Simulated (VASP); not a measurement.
# Cu12O in VASP: a series of runs, part 2 of 2

VASP 6.6.1. The steps go on from the part before.

### 3 Single point, PBE

Contents of INCAR:

```
SYSTEM = Cu12O
ALGO = Normal
DIPOL = 0.5 0.5 0.316
EDIFF = 1E-7
ENCUT = 520
GGA = PE
IDIPOL = 3
ISIF = 2
ISMEAR = 0
LASPH = .TRUE.
LCHARG = .FALSE.
LDIPOL = .TRUE.
LREAL = .FALSE.
LWAVE = .FALSE.
NBANDS = 81
NELM = 80
PREC = Accurate
SIGMA = 0.1
```

Contents of KPOINTS:

```
k-points
0
G
  5 5 1
  0 0 0
```

Contents of POSCAR:

```
Cu12O
1.0
    5.1319544654      0.0000000000      0.0000000000
    0.0000000000      5.1319544654      0.0000000000
    0.0000000000      0.0000000000     19.0279314150
Cu O
12 1
Direct
    0.2500000000      0.2500000000      0.2102172807
    0.2500000000      0.7500000000      0.2102172807
    0.7500000000      0.2500000000      0.2102172807
    0.7500000000      0.7500000000      0.2102172807
    0.0000000000      0.0000000000      0.3029241254
    0.0000000000      0.5000000000      0.3029241254
    0.5000000000      0.0000000000      0.3029241254
    0.5000000000      0.5000000000      0.3029241254
    0.2500000000      0.2500000000      0.3956253179
    0.2500000000      0.7500000000      0.3956253179
    0.7500000000      0.2500000000      0.3956253179
    0.7500000000      0.7500000000      0.3956253179
    0.2500000000      0.4166666667      0.4734314795
```

Potentials or basis: VASP PAW PBE potentials, release 64 (Cu, O).

On the command line:

```sh
> cat potpaw_PBE.64/Cu/POTCAR potpaw_PBE.64/O/POTCAR > POTCAR
> mpirun -np 1 vasp_std > vasp.out
```

OUTCAR:

```text
SYSTEM = Cu12O
   EDIFF = 1E-7
   ENCUT = 520
   GGA = PE
   ISIF = 2
   ISMEAR = 0
   LASPH = .TRUE.
   LREAL = .FALSE.
   NELM = 80
   PREC = Accurate

 ion  position               nearest neighbor table
   1  0.250  0.250  0.210-   5 2.53   6 2.53   7 2.53   8 2.53   2 2.57   3 2.57   2 2.57   3 2.57

   2  0.250  0.750  0.210-   5 2.53   6 2.53   7 2.53   8 2.53   1 2.57   4 2.57   1 2.57   4 2.57

   3  0.750  0.250  0.210-   5 2.53   6 2.53   7 2.53   8 2.53   1 2.57   4 2.57   4 2.57   1 2.57
[... 4 lines left out ...]
                             6 2.57   7 2.57   6 2.57   7 2.57
   6  0.000  0.500  0.303-   9 2.53  10 2.53  11 2.53  12 2.53   1 2.53   2 2.53   3 2.53   4 2.53
                             5 2.57   8 2.57   5 2.57   8 2.57
   7  0.500  0.000  0.303-   9 2.53  10 2.53  11 2.53  12 2.53   1 2.53   2 2.53   3 2.53   4 2.53
                             5 2.57   8 2.57   8 2.57   5 2.57
   8  0.500  0.500  0.303-   9 2.53  10 2.53  11 2.53  12 2.53   1 2.53   2 2.53   3 2.53   4 2.53
                             6 2.57   7 2.57   7 2.57   6 2.57
   9  0.250  0.250  0.396-  13 1.71   6 2.53   7 2.53   8 2.53   5 2.53  11 2.57  10 2.57  10 2.57
                            11 2.57
  10  0.250  0.750  0.396-  13 2.26   6 2.53   7 2.53   8 2.53   5 2.53  12 2.57   9 2.57   9 2.57
                            12 2.57
  11  0.750  0.250  0.396-   5 2.53   6 2.53   7 2.53   8 2.53   9 2.57  12 2.57  12 2.57   9 2.57

  12  0.750  0.750  0.396-   5 2.53   6 2.53   7 2.53   8 2.53  10 2.57  11 2.57  11 2.57  10 2.57

  13  0.250  0.417  0.473-   9 1.71  10 2.26

  LATTYP: Found a simple tetragonal cell.
 ALAT       =     5.1319544654
 C/A-ratio  =     3.7077358233

  Lattice vectors:

 A1 = (   5.1319544654,   0.0000000000,   0.0000000000)
 A2 = (   0.0000000000,   5.1319544654,   0.0000000000)
 A3 = (   0.0000000000,   0.0000000000,  19.0279314150)

Analysis of symmetry for initial positions (statically):
=====================================================================
 Subroutine PRICEL returns:
 Original cell was already a primitive cell.

 Routine SETGRP: Setting up the symmetry group for a
 simple tetragonal supercell.

 Subroutine GETGRP returns: Found  2 space group operations
 (whereof  1 operations were pure point group operations)
 out of a pool of 16 trial point group operations.

The static configuration has the point symmetry C_1 .
 The point group associated with its full space group is C_1h.

Analysis of symmetry for dynamics (positions and initial velocities):
=====================================================================
 Subroutine PRICEL returns:
 Original cell was already a primitive cell.

 Routine SETGRP: Setting up the symmetry group for a
 simple tetragonal supercell.

 Subroutine GETGRP returns: Found  2 space group operations
 (whereof  1 operations were pure point group operations)
 out of a pool of 16 trial point group operations.

The dynamic configuration has the point symmetry C_1 .
 The point group associated with its full space group is C_1h.

 Subroutine INISYM returns: Found  2 space group operations
 (whereof  1 operations are pure point group operations),
 and found     1 'primitive' translations

----------------------------------------------------------------------------------------

                                     Primitive cell

  volume of cell :     501.1378

[... 88 lines left out ...]
   ISPIN  =      1    spin polarized calculation?
   LNONCOLLINEAR =      F non collinear calculations
   LSORBIT =      F    spin-orbit coupling
   LASPH  =      T    aspherical Exc in radial PAW
   ENCUT  =  520.0 eV  38.22 Ry    6.18 a.u.   9.54  9.54 35.38*2*pi/ulx,y,z
   NELM   =     80;   NELMIN=  2; NELMDL= -5     # of ELM steps
   EDIFF  = 0.1E-06   stopping-criterion for ELM
   LREAL  =      F    real-space projection
   EDIFFG = 0.1E-05   stopping-criterion for IOM
   NSW    =      0    number of steps for IOM
   IBRION =     -1    ionic relax: 0-MD 1-quasi-New 2-CG
   NFREE  =      0    steps in history (QN), initial steepest desc. (CG)
   ISIF   =      2    stress and relaxation
   ISYM   =      2    0-nonsym 1-usesym 2-fastsym
   POTIM  = 0.5000    time-step for ionic-motion
   TEBEG  =    0.0;   TEEND  =   0.0 temperature during run
   PSTRESS=    0.0 pullay stress
   NELECT =     138.0000    total number of electrons
   NUPDOWN=      -1.0000    fix difference up-down
   EMIN   =  10.00;   EMAX   =-10.00  energy-range for DOS
   EFERMI =   0.00;   METHOD = LEGACY
   ISMEAR =     0;   SIGMA  =   0.10  broadening in eV -4-tet -1-fermi 0-gaus
   EFERMI_NEDOS =   21; number of points for ismear=-14 and -15
   IALGO  =     38    algorithm
   IMIX   =      4    mixing-type and parameters
     AMIX     =   0.40;   BMIX     =  1.00
     AMIX_MAG =   1.60;   BMIX_MAG =  1.00
  volume/ion in A,a.u.               =      38.55       260.14
  Fermi-wavevector in a.u.,A,eV,Ry     =   1.065080  2.012709 15.434380  1.134395
  Thomas-Fermi vector in A             =   2.200620
   LORBIT       =      0    0 simple, 1 ext, 2 COOP (PROOUT), +10 PAW based schemes
   GGA     = PE    functional components
   LHFCALC =     F    Hartree Fock is set to
   AEXX    =    0.0000 exact exchange contribution
   IVDW    =     0    specifies the selected vdW correction
   LEPSILON=     F    determine dielectric tensor
   LRPA    =     F    only Hartree local field effects (RPA)
 non-spin polarized calculation
 Gauss-broadening in eV      SIGMA  =   0.10
  energy-cutoff  :      520.00
  volume of cell :      501.14
 maximum number of plane-waves:     13595
 NGX is ok and might be reduce to    40

 dipolmoment           0.000000      0.000000     -0.302331 electrons x Angstroem

 number of electron     137.9999788 magnetization

 dipolmoment           0.000000      0.000000      0.263649 electrons x Angstroem

 Free energy of the ion-electron system (eV)
  ---------------------------------------------------
  ext. energy  EPLUGINS =         0.00000000
  ---------------------------------------------------
  free energy    TOTEN  =       -45.24582356 eV

  energy without entropy =      -45.19304159  energy(sigma->0) =      -45.21943258

 E-fermi :  -1.5472     XC(G=0):  -4.7423

 val. band max:       -1.5680966599   @ k =   0.2000   0.0000   0.0000
 cond. band min:      -1.5363913993   @ k =   0.2000   0.0000   0.0000
 fundamental gap:      0.0317052606
 Fermi energy:        -1.5472202226

 k-point     1 :       0.0000    0.0000    0.0000
  band No.  band energies     occupation
      1     -18.5312      2.00000
      2      -9.9117      2.00000
      3      -7.3306      2.00000
      4      -6.4688      2.00000
      5      -6.4392      2.00000
      6      -6.3116      2.00000
[... 745 lines left out ...]
     80       4.2931      0.00000
     81       4.3932      0.00000

------------------------ aborting loop because EDIFF is reached ----------------------------------------

 vacuum level on the upper side and lower side of the slab       (xc-potential included)         0.771        -0.984

  FORCE on cell =-STRESS in cart. coord.  units (eV):
  Direction    XX          YY          ZZ          XY          YZ          ZX
  --------------------------------------------------------------------------------------
  -------------------------------------------------------------------------------------
  Total       -3.6614008     -3.0444093      1.4537861      0.0000000      2.6451297      0.0000000
  in kB      -11.7057888     -9.7332180      4.6478694      0.0000000      8.4566897      0.0000000
  external PRESSURE =      -5.5970458 kB  Pullay stress =       0.0000000 kB

 VOLUME and BASIS-vectors are now :
 -----------------------------------------------------------------------------
  energy-cutoff  :      520.00
  volume of cell :      501.14
      direct lattice vectors                 reciprocal lattice vectors
     5.131954465  0.000000000  0.000000000     0.194857536  0.000000000  0.000000000
     0.000000000  5.131954465  0.000000000     0.000000000  0.194857536  0.000000000
     0.000000000  0.000000000 19.027931415     0.000000000  0.000000000  0.052554320

 POSITION                                       TOTAL-FORCE (eV/Angst)
 -----------------------------------------------------------------------------------
      1.28299      1.28299      4.00000         0.000000      0.010512     -0.023410
      1.28299      3.84897      4.00000         0.000000     -0.010410     -0.056941
      3.84897      1.28299      4.00000         0.000000     -0.030969     -0.024551
      3.84897      3.84897      4.00000         0.000000      0.031027     -0.040222
      0.00000      0.00000      5.76402         0.075627     -0.008013     -0.027015
      0.00000      2.56598      5.76402        -0.113145      0.005108     -0.191797
      2.56598      0.00000      5.76402        -0.075627     -0.008013     -0.027015
      2.56598      2.56598      5.76402         0.113145      0.005108     -0.191797
      1.28299      1.28299      7.52793         0.000000     -1.241924     -0.670234
      1.28299      3.84897      7.52793         0.000000     -0.564841      1.001848
      3.84897      1.28299      7.52793         0.000000     -0.023123      0.125029
      3.84897      3.84897      7.52793         0.000000      0.055401     -0.054333
      1.28299      2.13831      9.00842         0.000000      1.780137      0.180438
 -----------------------------------------------------------------------------------
    total drift:                               -0.000000     -0.000331      0.001275

  FREE ENERGIE OF THE ION-ELECTRON SYSTEM (eV)
  ---------------------------------------------------
  free  energy   TOTEN  =       -45.2458235563 eV

  energy  without entropy=      -45.1930415948  energy(sigma->0) =      -45.21943258

 vacuum level on the upper side and lower side of the slab         4.692         2.883
```

Wall time 14 min (1 thread of Intel Xeon 6975P-C (Granite Rapids), shared host); peak memory 0.64 GiB.

Results:

```yaml
Free_energy: -45.2458 eV
Largest_force: 1.789 eV/Å
Band_gap_on_the_k_mesh: zero (bands 69 and 70 overlap by 0.62 eV)
```

Forces on the atoms (eV/Å):
```
Cu   0.000  0.011 -0.023
Cu   0.000 -0.010 -0.057
Cu   0.000 -0.031 -0.025
Cu   0.000  0.031 -0.040
Cu   0.076 -0.008 -0.027
Cu  -0.113  0.005 -0.192
Cu  -0.076 -0.008 -0.027
Cu   0.113  0.005 -0.192
Cu   0.000 -1.242 -0.670
Cu   0.000 -0.565  1.002
Cu   0.000 -0.023  0.125
Cu   0.000  0.055 -0.054
O    0.000  1.780  0.180
```

With open d or f shells a metallic result of PBE can be an artefact of self-interaction; +U or a hybrid may open a gap.

The gap in the log of VASP goes by the Fermi energy; the results here count the filled bands.